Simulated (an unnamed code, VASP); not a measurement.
## Two plane-wave programs on Ti4Bi2Te

```
Ti Bi Te
1.0
     5.73079    0.00000    0.00000
    -2.86540    4.96301    0.00000
     0.00000    0.00000    5.19757
Ti Bi Te
4 2 1
Direct
  0.50000 0.00000 0.50000
  0.00000 0.50000 0.50000
  0.50000 0.50000 0.50000
  0.00000 0.00000 0.00000
  0.33333 0.66667 0.00000
  0.66667 0.33333 0.00000
  0.00000 0.00000 0.50000
```

Alike in both runs: task relaxation of cell and atoms; functional PBE; k mesh 6 × 6 × 6; occupations gaussian, width 0.1 eV; no spin polarisation.

|  | VASP | unnamed code |
| --- | --- | --- |
| version | VASP 6.6.1 | unnamed code |
| potentials or method | VASP PAW PBE potentials, release 64 (Ti_sv, Bi_d, Te) | scalar-relativistic, plane waves, PAW |
| plane-wave cutoff (eV) | 600 | 420 |
| valence electrons in the cell | 84 | 94 |

VASP gave:

```
gap on the k mesh at the Fermi level, each at its own relaxed structure (eV)  : none
relaxed volume (Å³/atom)                                                      : 21.04
relaxed length of the cell vector where the two differ most in proportion (Å) : 5.747
```

What did the unnamed code give for the same quantities?

gap on the k mesh at the Fermi level, each at its own relaxed structure (eV): none; relaxed volume (Å³/atom): 21.04; relaxed length of the cell vector where the two differ most in proportion (Å): 5.746.

A gap of «none» marks a metal or a gap that the smearing closes. VASP's potentials hold 84 valence electrons a cell and the unnamed code's 94, so a difference there can come from the potentials and not from the codes.

Spin-orbit coupling is off throughout.

Run times:

- unnamed code: 175 s of wall time on 1 thread of an Intel Xeon at 2.5 GHz (Skylake/Cascade Lake), started by `dft run input.yaml --threads 1 --pin off --max-ram 2560MiB --backend cpu --events-out ev --progress --plain --runs-dir out`.

Each time is that of a single run on a host shared with other jobs, which can slow it. The unnamed code's time covers its whole relaxation, of 5 steps. The unnamed code was a development build.
